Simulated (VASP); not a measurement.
# CuO (P-1) in VASP: single point with PBEsol

Aim: the single point of CuO with PBEsol.

Everything below comes from runs of VASP 6.6.1. Logs are shortened: lines on timing, memory, paths and dates and some standing lists are left out, and cuts for length are marked.

## (1) The cell of the first run

The typed cell holds 8 atoms: a = 2.830 Å, b = 5.422 Å, c = 5.640 Å, α = 113.16°, β = 103.98°, γ = 90.06°.

## (2) Single point, PBEsol

The input, INCAR:

```
ALGO = Normal
EDIFF = 1E-6
ENCUT = 520
GGA = PS
ISIF = 2
ISMEAR = -1
LASPH = T
LCHARG = T
LELF = T
LREAL = F
LVHAR = T
LWAVE = F
NBANDS = 44
NELM = 60
PREC = Accurate
SIGMA = 0.05
```

The input, KPOINTS:

```
k-points
0
Gamma
  9 5 5
```

The input, POSCAR:

```
CuO
1.0
    2.2458754740     -1.7223990287     -0.0234779594
   -1.3877287293     -1.7330102842     -4.9470219316
    2.2491891873      5.1717317788     -0.0116286072
Cu O
4 4
Direct
    0.2500045603      1.0000036881      0.2500012629
    0.7499948561     -0.0000038413      0.7499987702
    0.2499870051      0.5000023613      0.7500043451
    0.7500140806      0.4999978015      0.2499959418
    0.6631446110      0.7496357253      0.0886582290
    0.1631332473      0.7496321616      0.5886586937
    0.3368548129      0.2503646772     -0.0886584569
    0.8368668267      0.2503674264      0.4113412143
```

Potentials or basis: VASP PAW PBE potentials, release 64 (Cu, O).

Started as:

```console
cat potpaw_PBE.64/Cu/POTCAR potpaw_PBE.64/O/POTCAR > POTCAR
mpirun -np 1 vasp_std > vasp.out
```

OUTCAR:

```text
EDIFF = 1E-6
   ENCUT = 520
   GGA = PS
   ISIF = 2
   ISMEAR = -1
   LASPH = T
   LREAL = F
   NELM = 60
   PREC = Accurate

 ion  position               nearest neighbor table
   1  0.250  0.000  0.250-   8 1.89   5 1.89   8 1.93   5 1.93
   2  0.750  1.000  0.750-   6 1.89   7 1.89   6 1.93   7 1.93
   3  0.250  0.500  0.750-   6 1.89   7 1.89   8 1.93   5 1.93
   4  0.750  0.500  0.250-   8 1.89   5 1.89   6 1.93   7 1.93
   5  0.663  0.750  0.089-   4 1.89   1 1.89   1 1.93   3 1.93
   6  0.163  0.750  0.589-   3 1.89   2 1.89   2 1.93   4 1.93
   7  0.337  0.250  0.911-   3 1.89   2 1.89   2 1.93   4 1.93
   8  0.837  0.250  0.411-   4 1.89   1 1.89   1 1.93   3 1.93

  LATTYP: Found a triclinic cell.
 ALAT       =     6.0955011938
 B/A-ratio  =     0.8895698647
 C/A-ratio  =     0.4643425181
 COS(alpha) =     0.0010154564
 COS(beta)  =     0.2244110583
 COS(gamma) =     0.5257077767

  Lattice vectors:

 A1 = (   0.8614604580,   3.4387214946,  -4.9586505388)
 A2 = (  -1.3877287293,  -1.7330102842,  -4.9470219316)
 A3 = (  -2.2458754740,   1.7223990287,   0.0234779594)

Analysis of symmetry for initial positions (statically):
=====================================================================
 Subroutine PRICEL returns:
 Original cell was already a primitive cell.

 Routine SETGRP: Setting up the symmetry group for a
 triclinic supercell.

 Subroutine GETGRP returns: Found  2 space group operations
 (whereof  2 operations were pure point group operations)
 out of a pool of  2 trial point group operations.

The static configuration has the point symmetry S_2 .

Analysis of symmetry for dynamics (positions and initial velocities):
=====================================================================
 Subroutine PRICEL returns:
 Original cell was already a primitive cell.

 Routine SETGRP: Setting up the symmetry group for a
 triclinic supercell.

 Subroutine GETGRP returns: Found  2 space group operations
 (whereof  2 operations were pure point group operations)
 out of a pool of  2 trial point group operations.

The dynamic configuration has the point symmetry S_2 .

 Subroutine INISYM returns: Found  2 space group operations
 (whereof  2 operations are pure point group operations),
 and found     1 'primitive' translations

----------------------------------------------------------------------------------------

                                     Primitive cell

  volume of cell :      76.7748

  direct lattice vectors                    reciprocal lattice vectors
     2.245875474 -1.722399029 -0.023477959     0.333505588 -0.145137810 -0.042710538
    -1.387728729 -1.733010284 -4.947021932    -0.001842412  0.000347640 -0.201746770
     2.249189187  5.171731779 -0.011628607     0.110453675  0.145138470 -0.081828261

  length of vectors
     2.830400373  5.422374172  5.639662828     0.366217355  0.201755482  0.199902612

  position of ions in fractional coordinates (direct lattice)
     0.250004560  0.000003688  0.250001263
     0.749994856  0.999996159  0.749998770
     0.249987005  0.500002361  0.750004345
     0.750014081  0.499997802  0.249995942
     0.663144611  0.749635725  0.088658229
     0.163133247  0.749632162  0.588658694
     0.336854813  0.250364677  0.911341543
     0.836866827  0.250367426  0.411341214

  ion indices of the primitive-cell ions
   primitive index   ion index
                 1           1
                 2           2
                 3           3
                 4           4
                 5           5
                 6           6
                 7           7
                 8           8

----------------------------------------------------------------------------------------

 KPOINTS: k-points

Automatic generation of k-mesh.
 Grid dimensions read from file:
 generate k-points for:    9    5    5

 Generating k-lattice:

  Cartesian coordinates                     Fractional coordinates (reciprocal lattice)
     0.037056176 -0.016126423 -0.004745615     0.111111111  0.000000000  0.000000000
    -0.000368482  0.000069528 -0.040349354     0.000000000  0.200000000  0.000000000
     0.022090735  0.029027694 -0.016365652    -0.000000000  0.000000000  0.200000000

  Length of vectors
     0.040690817  0.040351096  0.039980522

  Shift w.r.t. Gamma in fractional coordinates (k-lattice)
     0.000000000  0.000000000  0.000000000

 Subroutine IBZKPT returns following result:
 ===========================================

 Found    113 irreducible k-points:

 Following reciprocal coordinates:
            Coordinates               Weight
  0.000000  0.000000  0.000000      1.000000
  0.111111  0.000000 -0.000000      2.000000
  0.222222  0.000000  0.000000      2.000000
  0.333333  0.000000  0.000000      2.000000
  0.444444  0.000000  0.000000      2.000000
  0.000000  0.200000 -0.000000      2.000000
[... 16 lines left out ...]
 -0.111111  0.400000  0.000000      2.000000
  0.000000 -0.000000  0.200000      2.000000
 [... further k-points ...]
   k-points           NKPTS =    113   k-points in BZ     NKDIM =    113   number of bands    NBANDS=     44
   number of dos      NEDOS =    301   number of ions     NIONS =      8
   total plane-waves  NPLWV =  40320
   dimension x,y,z NGX =    24 NGY =   40 NGZ =   42
   dimension x,y,z NGXF=    48 NGYF=   80 NGZF=   84
   ions per type =               4   4
   NGX,Y,Z   is equivalent  to a cutoff of  14.10, 12.26, 12.38 a.u.
   NGXF,Y,Z  is equivalent  to a cutoff of  28.19, 24.53, 24.76 a.u.
 SYSTEM =  unknown system
   PREC   = accura    normal or accurate (medium, high low for compatibility)
   ISTART =      0    job   : 0-new  1-cont  2-samecut
   ICHARG =      2    charge: 1-file 2-atom 10-const
   ISPIN  =      1    spin polarized calculation?
   LNONCOLLINEAR =      F non collinear calculations
   LSORBIT =      F    spin-orbit coupling
   LASPH  =      T    aspherical Exc in radial PAW
   ENCUT  =  520.0 eV  38.22 Ry    6.18 a.u.   5.26 10.08 10.49*2*pi/ulx,y,z
   NELM   =     60;   NELMIN=  2; NELMDL= -5     # of ELM steps
   EDIFF  = 0.1E-05   stopping-criterion for ELM
   LREAL  =      F    real-space projection
   EDIFFG = 0.1E-04   stopping-criterion for IOM
   NSW    =      0    number of steps for IOM
   IBRION =     -1    ionic relax: 0-MD 1-quasi-New 2-CG
   NFREE  =      0    steps in history (QN), initial steepest desc. (CG)
   ISIF   =      2    stress and relaxation
   ISYM   =      2    0-nonsym 1-usesym 2-fastsym
   POTIM  = 0.5000    time-step for ionic-motion
   TEBEG  =    0.0;   TEEND  =   0.0 temperature during run
   PSTRESS=    0.0 pullay stress
   NELECT =      68.0000    total number of electrons
   NUPDOWN=      -1.0000    fix difference up-down
   EMIN   =  10.00;   EMAX   =-10.00  energy-range for DOS
   EFERMI =   0.00;   METHOD = LEGACY
   ISMEAR =    -1;   SIGMA  =   0.05  broadening in eV -4-tet -1-fermi 0-gaus
   EFERMI_NEDOS =   21; number of points for ismear=-14 and -15
   IALGO  =     38    algorithm
   IMIX   =      4    mixing-type and parameters
     AMIX     =   0.40;   BMIX     =  1.00
     AMIX_MAG =   1.60;   BMIX_MAG =  1.00
  volume/ion in A,a.u.               =       9.60        64.76
  Fermi-wavevector in a.u.,A,eV,Ry     =   1.572190  2.971008 33.630610  2.471780
  Thomas-Fermi vector in A             =   2.673661
   LORBIT       =      0    0 simple, 1 ext, 2 COOP (PROOUT), +10 PAW based schemes
   GGA     = PS    functional components
   LHFCALC =     F    Hartree Fock is set to
   AEXX    =    0.0000 exact exchange contribution
   IVDW    =     0    specifies the selected vdW correction
   LEPSILON=     F    determine dielectric tensor
   LRPA    =     F    only Hartree local field effects (RPA)
 non-spin polarized calculation
  energy-cutoff  :      520.00
  volume of cell :       76.77
 maximum number of plane-waves:      2083
 NGX is ok and might be reduce to    24

 number of electron      67.9999975 magnetization

 Free energy of the ion-electron system (eV)
  ---------------------------------------------------
  ext. energy  EPLUGINS =         0.00000000
  ---------------------------------------------------
  free energy    TOTEN  =       -42.62455783 eV

  energy without entropy =      -42.59317248  energy(sigma->0) =      -42.60886516

 E-fermi :   6.3820     XC(G=0): -12.4887

 val. band max:        6.3795638166   @ k =  -0.1111  -0.0000   0.2000
 cond. band min:       6.3862041040   @ k =  -0.3333  -0.0000   0.4000
 fundamental gap:      0.0066402874
 Fermi energy:         6.3819503369

 k-point     1 :       0.0000    0.0000    0.0000
  band No.  band energies     occupation
      1     -14.1458      2.00000
      2     -12.9879      2.00000
      3     -12.6809      2.00000
      4     -12.6020      2.00000
      5      -2.5371      2.00000
      6      -1.5586      2.00000
[... 36 lines left out ...]
     43      15.4083      0.00000
     44      19.3208      0.00000

 k-point     2 :       0.1111    0.0000   -0.0000
  band No.  band energies     occupation
      1     -14.0424      2.00000
      2     -12.9388      2.00000
      3     -12.6572      2.00000
      4     -12.5789      2.00000
      5      -2.3642      2.00000
      6      -1.3901      2.00000
[... 36 lines left out ...]
     43      15.6305      0.00000
     44      19.0696      0.00000

 k-point     3 :       0.2222    0.0000    0.0000
  band No.  band energies     occupation
      1     -13.7601      2.00000
      2     -12.8335      2.00000
      3     -12.5823      2.00000
      4     -12.5178      2.00000
      5      -1.8894      2.00000
      6      -0.9459      2.00000
[... 976 lines left out ...]
     43      16.6668      0.00000
     44      18.7821      0.00000

 k-point    24 :       0.0000   -0.0000    0.2000
  band No.  band energies     occupation
      1     -14.0482      2.00000
      2     -13.1135      2.00000
      3     -12.6785      2.00000
      4     -12.6138      2.00000
      5      -2.3373      2.00000
      6      -1.3217      2.00000
[... 36 lines left out ...]
     43      15.9704      0.00000
     44      18.5541      0.00000

 [... further k-points ...]

------------------------ aborting loop because EDIFF is reached ----------------------------------------

  FORCE on cell =-STRESS in cart. coord.  units (eV):
  Direction    XX          YY          ZZ          XY          YZ          ZX
  --------------------------------------------------------------------------------------
  -------------------------------------------------------------------------------------
  Total        5.2374208      5.0277414      5.3431984     -0.0123640      0.0078612     -0.0045891
  in kB      109.2972878    104.9215867    111.5047111     -0.2580191      0.1640521     -0.0957680
  external PRESSURE =     108.5745285 kB  Pullay stress =       0.0000000 kB

 VOLUME and BASIS-vectors are now :
 -----------------------------------------------------------------------------
  energy-cutoff  :      520.00
  volume of cell :       76.77
      direct lattice vectors                 reciprocal lattice vectors
     2.245875474 -1.722399029 -0.023477959     0.333505588 -0.145137810 -0.042710538
    -1.387728729 -1.733010284 -4.947021932    -0.001842412  0.000347640 -0.201746770
     2.249189187  5.171731779 -0.011628607     0.110453675  0.145138470 -0.081828261

 POSITION                                       TOTAL-FORCE (eV/Angst)
 -----------------------------------------------------------------------------------
      1.12377      0.86233     -0.00880         0.000080     -0.000069      0.000185
      1.98356      0.85400     -4.97333        -0.000080      0.000069     -0.000185
      1.55447      2.58173     -2.48811         0.000092     -0.000047      0.000068
      1.55287     -0.86541     -2.49402        -0.000092      0.000047     -0.000068
      0.64846     -1.98281     -3.72506        -0.005337     -0.052482      0.000282
      0.65010      1.46428     -3.71912        -0.005245     -0.052591      0.000260
      2.45888      3.69913     -1.25707         0.005337      0.052482     -0.000282
      2.45724      0.25204     -1.26300         0.005245      0.052591     -0.000260
 -----------------------------------------------------------------------------------
    total drift:                                0.001556      0.001154     -0.000070

  FREE ENERGIE OF THE ION-ELECTRON SYSTEM (eV)
  ---------------------------------------------------
  free  energy   TOTEN  =       -42.6245578349 eV

  energy  without entropy=      -42.5931724762  energy(sigma->0) =      -42.60886516
```

It took 8.8 min on 1 thread of Intel Xeon Platinum 8375C at 2.90GHz (Ice Lake), shared host; peak memory 0.39 GiB.

Results:

```yaml
Free_energy: -42.6246 eV
Pressure: 10.9 GPa
Largest_force: 0.053 eV/Å
Band_gap_on_the_k_mesh: zero (bands 34 and 35 overlap by 0.52 eV)
```

Forces in eV/Å, atoms in the order of the input:
```
Cu   0.000  0.000  0.000
Cu   0.000  0.000  0.000
Cu   0.000  0.000  0.000
Cu   0.000  0.000  0.000
O   -0.005 -0.052  0.000
O   -0.005 -0.053  0.000
O    0.005  0.052  0.000
O    0.005  0.053  0.000
```

Stress tensor (GPa, compression positive):
```
10.93 -0.03 -0.01
-0.03 10.49  0.02
-0.01  0.02 11.15
```

Levels at points of the mesh, in eV from the Fermi level:
| k point | band 31 | band 32 | band 33 | band 34 | band 35 | band 36 | band 37 | band 38 |
| --- | --- | --- | --- | --- | --- | --- | --- | --- |
| (0.00, 0.00, 0.00) | -1.84 | -1.81 | -0.11 | 0.25 | 0.78 | 0.94 | 1.88 | 4.89 |

Caveat: the cell stands under pressure; the PAW data sets were made with another functional, which shifts forces and pressure a little; semilocal functionals often make such compounds metallic where correlation or magnetic order opens a gap, which also shifts bond lengths. With open d or f shells a metallic result of PBEsol can be an artefact of self-interaction; +U or a hybrid may open a gap.
